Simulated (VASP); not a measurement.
**ZnSe: elastic constants with LDA**

ZnSe:

```
CELL_PARAMETERS angstrom
0.00000 2.68453 2.68453
2.68453 0.00000 2.68453
2.68453 2.68453 0.00000
ATOMIC_POSITIONS crystal
Zn 0.00000 0.00000 0.00000
Se 0.75000 0.75000 0.75000
```

```yaml
Program: VASP 6.6.1
Task: elastic constants
Functional: LDA
Potentials_or_basis: VASP PAW LDA potentials, release 64 (Zn, Se)
Cutoff: 600 eV
k_mesh: 8 × 8 × 8
Occupations: gaussian, width 0.01 eV
Spin: no spin polarisation
Dipole_correction: no
Ions_in_elastic_constants: relaxed
Further_INCAR_settings: ALGO = Normal; EDIFF = 1e-08; NBANDS = 16; IBRION = 6; POTIM = 0.015; NSW = 1; ISIF = 3
```

The elastic constants C11, C12, C44 are 139, 106, 42 GPa and the voigt bulk modulus is 117 GPa. The highest phonon frequency at Γ, LO-TO splitting left out is 263 cm⁻¹.

Phonon frequencies in cm⁻¹ (negative: imaginary):
```tsv
q point	frequencies
(0.000, 0.000, 0.000)	0 0 0 263 263 263
```

Elastic tensor in Voigt notation (GPa, in the Cartesian axes of the cell as first typed):
```
139 106 106   0   0   0
106 139 106   0   0   0
106 106 139   0   0   0
  0   0   0  42   0   0
  0   0   0   0  42   0
  0   0   0   0   0  42
```

Clamped-ion elastic tensor (GPa):
```
139 106 106   0   0   0
106 139 106   0   0   0
106 106 139   0   0   0
  0   0   0 100   0   0
  0   0   0   0 100   0
  0   0   0   0   0 100
```

It took 7.7 min on 1 thread of Intel(R) Xeon(R) 6975P-C (Granite Rapids) (shared host), peak memory 0.31 GiB.

Pressure term: the cell is under a pressure of 10.5 GPa, the mean of the first three numbers on OUTCAR's first "in kB" line. By the convention of its IBRION = 6 tables, VASP leaves the pressure out of the nine constants of the upper-left block (C11, C12, …, C33). The slopes of stress against strain, which give the moduli and decide stability, include it. So 10.5 GPa was added to those nine, and the others, such as C44, are unchanged. That makes C11 139 GPa in place of 128, and the Voigt bulk modulus 117 GPa in place of 106.

Caveat: the cell is under stress, which shifts elastic constants.
